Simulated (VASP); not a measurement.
# ZnS (Fm-3m) in VASP: a series of runs

Runs on ZnS. Level: PBEsol. Tasks: single point.

All numbers are computed with VASP 6.6.1; they aren't measurements. Logs are shortened: lines on timing, memory, paths and dates and some standing lists are left out, and cuts for length are marked.

### Step 1. The cell of the first run

The structure is cubic, space group Fm-3m (No. 225). The conventional cell has a = 4.658 Å, b = 4.658 Å, c = 4.658 Å, α = 90.00°, β = 90.00°, γ = 90.00°. Within 3.1 Å of S (site symmetry m-3m) lie 6 Zn at 2.33 Å. Within 3.1 Å of Zn (site symmetry m-3m) lie 6 S at 2.33 Å.

### Step 2. Single point, PBEsol (12.63 Å³/atom)

INCAR

```
PREC = Accurate ; ENCUT = 500
EDIFF = 1E-6 ; ISMEAR = 0
SIGMA = 0.05 ; LREAL = False
LASPH = True ; NELM = 120
ALGO = Normal ; ISIF = 2
LWAVE = False ; LCHARG = False
GGA = PS ; NBANDS = 16
GGA_COMPAT = False
```

KPOINTS

```
regular mesh
0
Gamma
  12 12 12
```

POSCAR

```
ZnS
1.0
    0.0000000000      2.3288975543      2.3288975543
    2.3288975543      0.0000000000      2.3288975543
    2.3288975543      2.3288975543      0.0000000000
S Zn
1 1
Direct
    0.0000000000      0.0000000000      0.0000000000
    0.5000000000      0.5000000000      0.5000000000
```

Potentials or basis: VASP PAW PBE potentials, release 64 (S, Zn).

Started as:

```console
> cat potpaw_PBE.64/S/POTCAR potpaw_PBE.64/Zn/POTCAR > POTCAR
> mpirun -np 1 vasp_std > vasp.out
```

OUTCAR:

```text
PREC = Accurate
   ENCUT = 500
   EDIFF = 1E-6
   ISMEAR = 0
   LREAL = False
   LASPH = True
   NELM = 120
   ISIF = 2
   GGA = PS

 ion  position               nearest neighbor table
   1  0.000  0.000  0.000-   2 2.33   2 2.33   2 2.33   2 2.33   2 2.33   2 2.33
   2  0.500  0.500  0.500-   1 2.33   1 2.33   1 2.33   1 2.33   1 2.33   1 2.33

  LATTYP: Found a face centered cubic cell.
 ALAT       =     4.6577951086

  Lattice vectors:

 A1 = (   0.0000000000,   2.3288975543,   2.3288975543)
 A2 = (   2.3288975543,   0.0000000000,   2.3288975543)
 A3 = (   2.3288975543,   2.3288975543,   0.0000000000)

Analysis of symmetry for initial positions (statically):
=====================================================================
 Subroutine PRICEL returns:
 Original cell was already a primitive cell.

 Routine SETGRP: Setting up the symmetry group for a
 face centered cubic supercell.

 Subroutine GETGRP returns: Found 48 space group operations
 (whereof 48 operations were pure point group operations)
 out of a pool of 48 trial point group operations.

The static configuration has the point symmetry O_h .

Analysis of symmetry for dynamics (positions and initial velocities):
=====================================================================
 Subroutine PRICEL returns:
 Original cell was already a primitive cell.

 Routine SETGRP: Setting up the symmetry group for a
 face centered cubic supercell.

 Subroutine GETGRP returns: Found 48 space group operations
 (whereof 48 operations were pure point group operations)
 out of a pool of 48 trial point group operations.

The dynamic configuration has the point symmetry O_h .

 Subroutine INISYM returns: Found 48 space group operations
 (whereof 48 operations are pure point group operations),
 and found     1 'primitive' translations

----------------------------------------------------------------------------------------

                                     Primitive cell

  volume of cell :      25.2628

  direct lattice vectors                    reciprocal lattice vectors
     0.000000000  2.328897554  2.328897554    -0.214693858  0.214693858  0.214693858
     2.328897554  0.000000000  2.328897554     0.214693858 -0.214693858  0.214693858
     2.328897554  2.328897554  0.000000000     0.214693858  0.214693858 -0.214693858

  length of vectors
     3.293558507  3.293558507  3.293558507     0.371860670  0.371860670  0.371860670

  position of ions in fractional coordinates (direct lattice)
     0.000000000  0.000000000  0.000000000
     0.500000000  0.500000000  0.500000000
[... 78 lines left out ...]
   LREAL  =      F    real-space projection
   EDIFFG = 0.1E-04   stopping-criterion for IOM
   NSW    =      0    number of steps for IOM
   IBRION =     -1    ionic relax: 0-MD 1-quasi-New 2-CG
   NFREE  =      0    steps in history (QN), initial steepest desc. (CG)
   ISIF   =      2    stress and relaxation
   ISYM   =      2    0-nonsym 1-usesym 2-fastsym
   POTIM  = 0.5000    time-step for ionic-motion
   TEBEG  =    0.0;   TEEND  =   0.0 temperature during run
   PSTRESS=    0.0 pullay stress
   NELECT =      18.0000    total number of electrons
   NUPDOWN=      -1.0000    fix difference up-down
   EMIN   =  10.00;   EMAX   =-10.00  energy-range for DOS
   EFERMI =   0.00;   METHOD = LEGACY
   ISMEAR =     0;   SIGMA  =   0.05  broadening in eV -4-tet -1-fermi 0-gaus
   EFERMI_NEDOS =   21; number of points for ismear=-14 and -15
   IALGO  =     38    algorithm
   IMIX   =      4    mixing-type and parameters
     AMIX     =   0.40;   BMIX     =  1.00
     AMIX_MAG =   1.60;   BMIX_MAG =  1.00
  volume/ion in A,a.u.               =      12.63        85.24
  Fermi-wavevector in a.u.,A,eV,Ry     =   1.462195  2.763148 29.089448  2.138014
  Thomas-Fermi vector in A             =   2.578437
   LORBIT       =      0    0 simple, 1 ext, 2 COOP (PROOUT), +10 PAW based schemes
   GGA     = PS    functional components
   LHFCALC =     F    Hartree Fock is set to
   AEXX    =    0.0000 exact exchange contribution
   IVDW    =     0    specifies the selected vdW correction
   LEPSILON=     F    determine dielectric tensor
   LRPA    =     F    only Hartree local field effects (RPA)
 non-spin polarized calculation
 Gauss-broadening in eV      SIGMA  =   0.05
  energy-cutoff  :      500.00
  volume of cell :       25.26
 maximum number of plane-waves:       654
   NGX = 13   NGY = 13   NGZ = 13

 number of electron      17.9999990 magnetization

 Free energy of the ion-electron system (eV)
  ---------------------------------------------------
  ext. energy  EPLUGINS =         0.00000000
  ---------------------------------------------------
  free energy    TOTEN  =        -6.43750601 eV

  energy without entropy =       -6.43674602  energy(sigma->0) =       -6.43712602

 E-fermi :   7.1058     XC(G=0): -12.3615

 val. band max:        7.0766732819   @ k =  -0.2500   0.1667   0.0000
 cond. band min:       7.1595827657   @ k =   0.5000   0.4167   0.0000
 fundamental gap:      0.0829094838
 Fermi energy:         7.1058190888

 k-point     1 :       0.0000    0.0000    0.0000
  band No.  band energies     occupation
      1      -9.3600      2.00000
      2      -0.2128      2.00000
      3      -0.2128      2.00000
      4      -0.1970      2.00000
      5      -0.1970      2.00000
      6      -0.1970      2.00000
[... 433 lines left out ...]
      3      -0.7576      2.00000
      4      -0.7505      2.00000
      5       0.1317      2.00000
      6       0.1721      2.00000
[... 8 lines left out ...]
     15      20.7689      0.00000
     16      23.3695      0.00000

 [... further k-points ...]

------------------------ aborting loop because EDIFF is reached ----------------------------------------

  FORCE on cell =-STRESS in cart. coord.  units (eV):
  Direction    XX          YY          ZZ          XY          YZ          ZX
  --------------------------------------------------------------------------------------
  -------------------------------------------------------------------------------------
  Total        5.8740693      5.8740693      5.8740693      0.0000000     -0.0000000      0.0000000
  in kB      372.5362136    372.5362136    372.5362136      0.0000000     -0.0000000      0.0000000
  external PRESSURE =     372.5362136 kB  Pullay stress =       0.0000000 kB

 VOLUME and BASIS-vectors are now :
 -----------------------------------------------------------------------------
  energy-cutoff  :      500.00
  volume of cell :       25.26
      direct lattice vectors                 reciprocal lattice vectors
     0.000000000  2.328897554  2.328897554    -0.214693858  0.214693858  0.214693858
     2.328897554  0.000000000  2.328897554     0.214693858 -0.214693858  0.214693858
     2.328897554  2.328897554  0.000000000     0.214693858  0.214693858 -0.214693858

 POSITION                                       TOTAL-FORCE (eV/Angst)
 -----------------------------------------------------------------------------------
      0.00000      0.00000      0.00000         0.000000      0.000000      0.000000
      2.32890      2.32890      2.32890        -0.000000     -0.000000      0.000000
 -----------------------------------------------------------------------------------
    total drift:                                0.000000     -0.000000      0.000000

  FREE ENERGIE OF THE ION-ELECTRON SYSTEM (eV)
  ---------------------------------------------------
  free  energy   TOTEN  =        -6.4375060128 eV

  energy  without entropy=       -6.4367460212  energy(sigma->0) =       -6.43712602
```

Run time: 16 s. Hardware: 1 thread of Intel Xeon Platinum 8259CL at 2.50GHz (Skylake/Cascade Lake), shared host; peak memory 0.15 GiB.

What came out:

```
Free energy            : -6.4375 eV
Pressure               : 37.3 GPa
Band gap on the k mesh : zero (bands 9 and 10 overlap by 0.49 eV)
```

Caveat: the cell stands under pressure; semilocal functionals underestimate gaps, and a narrow one can read as zero; the PAW data sets were made with another functional, which shifts forces and pressure a little.

### Step 3. Single point, PBEsol (14.53 Å³/atom)

This run uses another cell than the first one, of 14.53 Å³/atom.

INCAR

```
SYSTEM = ZnS
ALGO = Normal ; EDIFF = 1E-6
ENCUT = 500 ; GGA = PS
GGA_COMPAT = .False. ; ISIF = 2
ISMEAR = 0 ; LASPH = .True.
LCHARG = .False. ; LREAL = .False.
LWAVE = .False. ; NBANDS = 16
NELM = 120 ; PREC = Accurate
SIGMA = 0.05
```

KPOINTS

```
k-points
0
Gamma
  12 12 12
  0 0 0
```

POSCAR

```
ZnS
1.0
    0.0000000000      2.4399616381      2.4399616381
    2.4399616381      0.0000000000      2.4399616381
    2.4399616381      2.4399616381      0.0000000000
S Zn
1 1
Direct
    0.0000000000      0.0000000000      0.0000000000
    0.5000000000      0.5000000000      0.5000000000
```

Potentials or basis: VASP PAW PBE potentials, release 64 (S, Zn).

Started as:

```console
> cat potpaw_PBE.64/S/POTCAR potpaw_PBE.64/Zn/POTCAR > POTCAR
> mpirun -np 1 vasp_std > vasp.out
```

It took 34 s on 1 thread of Intel Xeon Platinum 8259CL at 2.50GHz (Skylake/Cascade Lake), shared host; peak memory 0.17 GiB.

Results (log left out):

```yaml
Free_energy: -6.9670 eV
Pressure: 10.4 GPa
Band_gap_on_the_k_mesh: zero (bands 9 and 10 overlap by 0.42 eV)
```

Levels at points of the mesh, in eV from the Fermi level:
| k point | band 6 | band 7 | band 8 | band 9 | band 10 | band 11 | band 12 | band 13 |
| --- | --- | --- | --- | --- | --- | --- | --- | --- |
| (0.00, 0.00, 0.00) | -6.68 | -0.80 | -0.80 | -0.80 | 2.69 | 8.88 | 8.88 | 8.88 |
| (0.50, 0.00, 0.00) | -6.44 | -5.77 | -0.10 | -0.10 | 3.68 | 5.29 | 5.29 | 8.51 |
| (0.50, 0.50, 0.00) | -6.32 | -5.78 | -3.12 | -3.12 | -0.45 | 4.92 | 12.89 | 13.37 |

Caveat: the cell stands under pressure; semilocal functionals underestimate gaps, and a narrow one can read as zero; the PAW data sets were made with another functional, which shifts forces and pressure a little.

### Step 4. Single point, PBEsol (15.16 Å³/atom)

This run uses another cell than the first one, of 15.16 Å³/atom.

INCAR

```
SYSTEM = ZnS
PREC = Accurate ; ENCUT = 500
EDIFF = 1E-6 ; ISMEAR = 0
SIGMA = 0.05 ; LREAL = .FALSE.
LASPH = .TRUE. ; NELM = 120
ALGO = Normal ; ISIF = 2
LWAVE = .FALSE. ; LCHARG = .FALSE.
GGA = PS ; NBANDS = 16
GGA_COMPAT = .FALSE.
```

KPOINTS

```
regular mesh
0
G
  12 12 12
  0 0 0
```

POSCAR

```
ZnS
1.0
    0.0000000000      2.4748229429      2.4748229429
    2.4748229429      0.0000000000      2.4748229429
    2.4748229429      2.4748229429      0.0000000000
S Zn
1 1
Direct
    0.0000000000      0.0000000000      0.0000000000
    0.5000000000      0.5000000000      0.5000000000
```

Started as:

```console
> cat potpaw_PBE.64/S/POTCAR potpaw_PBE.64/Zn/POTCAR > POTCAR
> mpirun -np 1 vasp_std > vasp.out
```

It took 34 s on 1 thread of Intel Xeon Platinum 8259CL at 2.50GHz (Skylake/Cascade Lake), shared host; peak memory 0.17 GiB.

The run converged. Its results:

| Property | Result |
| --- | --- |
| Free energy | -7.0266 eV |
| Pressure | 4.8 GPa |
| Band gap on the k mesh | zero (bands 9 and 10 overlap by 0.41 eV) |

Levels at points of the mesh, in eV from the Fermi level:
```
           k point  band 6  band 7  band 8  band 9  band 10  band 11  band 12  band 13
(0.00, 0.00, 0.00)   -6.53   -0.73   -0.73   -0.73     2.34     8.92     8.92     8.92
(0.50, 0.00, 0.00)   -6.32   -5.64   -0.10   -0.10     3.69     5.36     5.36     8.12
(0.50, 0.50, 0.00)   -5.96   -5.73   -2.92   -2.92    -0.43     5.05    12.47    12.97
```

Caveat: the cell stands under pressure; semilocal functionals underestimate gaps, and a narrow one can read as zero; the PAW data sets were made with another functional, which shifts forces and pressure a little.

### Step 5. Single point, PBEsol (16.43 Å³/atom)

This run uses another cell than the first one, of 16.43 Å³/atom.

INCAR

```
SYSTEM = ZnS
PREC = Accurate
ENCUT = 500
EDIFF = 1E-6
ISMEAR = 0
SIGMA = 0.05
LREAL = .False.
LASPH = .True.
NELM = 120
ALGO = Normal
ISIF = 2
LWAVE = .False.
LCHARG = .True.
GGA = PS
LELF = .True.
LVHAR = .True.
NBANDS = 16
GGA_COMPAT = .False.
```

KPOINTS

```
Automatic mesh
0
Gamma
  12 12 12
  0 0 0
```

POSCAR

```
ZnS
1.0
    0.0000000000      2.5420722723      2.5420722723
    2.5420722723      0.0000000000      2.5420722723
    2.5420722723      2.5420722723      0.0000000000
S Zn
1 1
Direct
    0.0000000000      0.0000000000      0.0000000000
    0.5000000000      0.5000000000      0.5000000000
```

Started as:

```console
> cat potpaw_PBE.64/S/POTCAR potpaw_PBE.64/Zn/POTCAR > POTCAR
> mpirun -np 1 vasp_std > vasp.out
```

Run time: 34 s. Hardware: 1 thread of Intel Xeon Platinum 8259CL at 2.50GHz (Skylake/Cascade Lake), shared host; peak memory 0.17 GiB.

The run converged. Its results:

```yaml
Free_energy: -7.0344 eV
Pressure: -3.3 GPa
Band_gap_on_the_k_mesh: zero (bands 9 and 10 overlap by 0.39 eV)
```

Levels at points of the mesh, in eV from the Fermi level:
```csv
k point,band 7,band 8,band 9,band 10,band 11,band 12
"(0.00, 0.00, 0.00)",-0.62,-0.62,-0.62,1.74,8.96,8.96
"(0.50, 0.00, 0.00)",-5.41,-0.11,-0.11,3.70,5.46,5.46
"(0.50, 0.50, 0.00)",-5.33,-2.58,-2.58,-0.41,5.27,11.71
```

Caveat: the cell stands under tension; semilocal functionals underestimate gaps, and a narrow one can read as zero; the PAW data sets were made with another functional, which shifts forces and pressure a little.

### Step 6. Single point, PBEsol (16.42 Å³/atom)

This run uses another cell than the first one, of 16.42 Å³/atom.

INCAR

```
ALGO = Normal
EDIFF = 1E-6
ENCUT = 500
GGA = PS
GGA_COMPAT = F
ISIF = 2
ISMEAR = 0
LASPH = T
LCHARG = F
LREAL = F
LWAVE = F
NBANDS = 16
NELM = 120
PREC = Accurate
SIGMA = 0.05
```

KPOINTS

```
k-points
0
Gamma
  12 12 12
```

POSCAR

```
ZnS
1.0
    0.0000000000      2.5417422162      2.5417422162
    2.5417422162      0.0000000000      2.5417422162
    2.5417422162      2.5417422162      0.0000000000
S Zn
1 1
Direct
    0.0000000000      0.0000000000      0.0000000000
    0.5000000000      0.5000000000      0.5000000000
```

Potentials or basis: VASP PAW PBE potentials, release 64 (S, Zn).

Started as:

```console
> cat potpaw_PBE.64/S/POTCAR potpaw_PBE.64/Zn/POTCAR > POTCAR
> mpirun -np 1 vasp_std > vasp.out
```

It took 34 s on 1 thread of Intel Xeon Platinum 8259CL at 2.50GHz (Skylake/Cascade Lake), shared host; peak memory 0.17 GiB.

Results (log left out):

```
Free energy            : -7.0346 eV
Pressure               : -3.3 GPa
Band gap on the k mesh : zero (bands 9 and 10 overlap by 0.39 eV)
```

Levels at points of the mesh, in eV from the Fermi level:
| k point | band 5 | band 6 | band 7 | band 8 | band 9 | band 10 | band 11 | band 12 | band 13 | band 14 |
| --- | --- | --- | --- | --- | --- | --- | --- | --- | --- | --- |
| (0.00, 0.00, 0.00) | -6.31 | -6.31 | -0.62 | -0.62 | -0.62 | 1.75 | 8.96 | 8.96 | 8.96 | 11.46 |
| (0.50, 0.00, 0.00) | -6.14 | -6.14 | -5.41 | -0.11 | -0.11 | 3.70 | 5.46 | 5.46 | 7.39 | 13.18 |
| (0.50, 0.50, 0.00) | -6.09 | -5.66 | -5.33 | -2.58 | -2.58 | -0.41 | 5.27 | 11.71 | 12.25 | 12.25 |

Caveat: the cell stands under tension; semilocal functionals underestimate gaps, and a narrow one can read as zero; the PAW data sets were made with another functional, which shifts forces and pressure a little.

### Step 7. Overview

| cell | gap on the mesh (eV) | pressure (GPa) |
| --- | --- | --- |
| a = 3.294 Å, angles 60.0°, 2 atoms | none | 37.3 |
| a = 3.451 Å, angles 60.0°, 2 atoms | none | 10.4 |
| a = 3.500 Å, angles 60.0°, 2 atoms | none | 4.8 |
| a = 3.595 Å, angles 60.0°, 2 atoms | none | -3.3 |

Alike in all rows: task single point; level PBEsol; potentials or basis VASP PAW PBE potentials, release 64 (S, Zn); no spin polarisation; k mesh 12 × 12 × 12; cutoff (eV) 500; smearing gaussian 0.05 eV.

Caveats: semilocal functionals underestimate gaps, and a narrow one can read as zero; the PAW data sets were made with another functional, which shifts forces and pressure a little; the cell stands under pressure (at least some runs); the cell stands under tension (at least some runs).

Total energies depend on the potentials used, so only differences within one code and one set of settings carry meaning.

The gap in the log of VASP goes by the Fermi energy; the results here count the filled bands.